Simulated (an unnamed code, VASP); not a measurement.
Two plane-wave programs on Ba2SO

Contents of POSCAR:

```
Ba2SO
1.0
    4.2930151437      0.0000000000      0.0000000000
    0.0000000000      4.2930151437      0.0000000000
    0.0000000000      0.0000000000      6.0775336384
O Ba S
1 2 1
Direct
    0.0000000000      0.0000000000      0.0000000000
    0.0000000000      0.0000000000      0.5000000000
    0.5000000000      0.5000000000      0.0000000000
    0.5000000000      0.5000000000      0.5000000000
```

INCAR.step1

```
  PREC = Accurate
  ENCUT = 520
  EDIFF = 1E-5
  ISMEAR = 0
  SIGMA = 0.01
  LREAL = False
  LASPH = True
  NELM = 100
  ALGO = Normal
  ISIF = 2
  LWAVE = True
  NBANDS = 24
  GGA = PE
  KPAR = 2
```

File INCAR.step2:

```
  PREC = Accurate
  ENCUT = 520
  EDIFF = 1E-7
  ISMEAR = 0
  SIGMA = 0.01
  LREAL = False
  LASPH = True
  NELM = 100
  ALGO = Normal
  ISIF = 2
  LWAVE = False
  LCHARG = True
  GGA = PE
  LHFCALC = True
  HFSCREEN = 0.2079
  PRECFOCK = Normal
  LVHAR = True
  NBANDS = 24
  ISTART = 1
  KPAR = 2
```

File KPOINTS:

```
regular mesh
0
Gamma
  4 4 4
```

Input for the unnamed code:

```yaml
crystal:
  lattice:
    - [4.2930151437, 0.0, 0.0]
    - [0.0, 4.2930151437, 0.0]
    - [0.0, 0.0, 6.0775336384]
  atoms:
    - { symbol: O, position: [0.0, 0.0, 0.0] }
    - { symbol: Ba, position: [0.0, 0.0, 0.5] }
    - { symbol: S, position: [0.5, 0.5, 0.5] }
    - { symbol: Ba, position: [0.5, 0.5, 0.0] }
kpoints:
  mp_grid: { grid: [4, 4, 4] }
  band_path:
    path:
      - [0.0, 0.0, 0.0]
      - [0.0, 0.5, 0.0]
      - [0.5, 0.5, 0.0]
      - [0.0, 0.0, 0.5]
      - [0.0, 0.5, 0.5]
      - [0.5, 0.5, 0.5]
    npoints: 1
hamiltonian:
  xc: hse06
scf:
  occupations: { method: fixed }
  n_extra_bands: 5
output:
  forces: true
  stress: true
  eigenvalues: true
```

Alike in both runs: task single point; functional HSE06; k mesh 4 × 4 × 4; no spin polarisation.

```csv
,VASP,unnamed code
version,VASP 6.6.1,unnamed code
potentials or method,"VASP PAW PBE potentials, release 64 (O, Ba_sv, S)","plane waves, PAW"
plane-wave cutoff (eV),520,420
occupations,"gaussian, width 0.01 eV",fixed
valence electrons in the cell,32,32
```

The unnamed code gave:

| Quantity | Value |
| --- | --- |
| gap on the k mesh at the Fermi level (eV) | 2.75 |
| pressure (GPa) | -0.4 |

Question: What did VASP give for the same quantities?

Answer: gap on the k mesh at the Fermi level (eV): 2.68; pressure (GPa): 0.4.

The unnamed code's warnings: stress exchange threshold loose, stress scf threshold loose.

Spin-orbit coupling is off throughout.
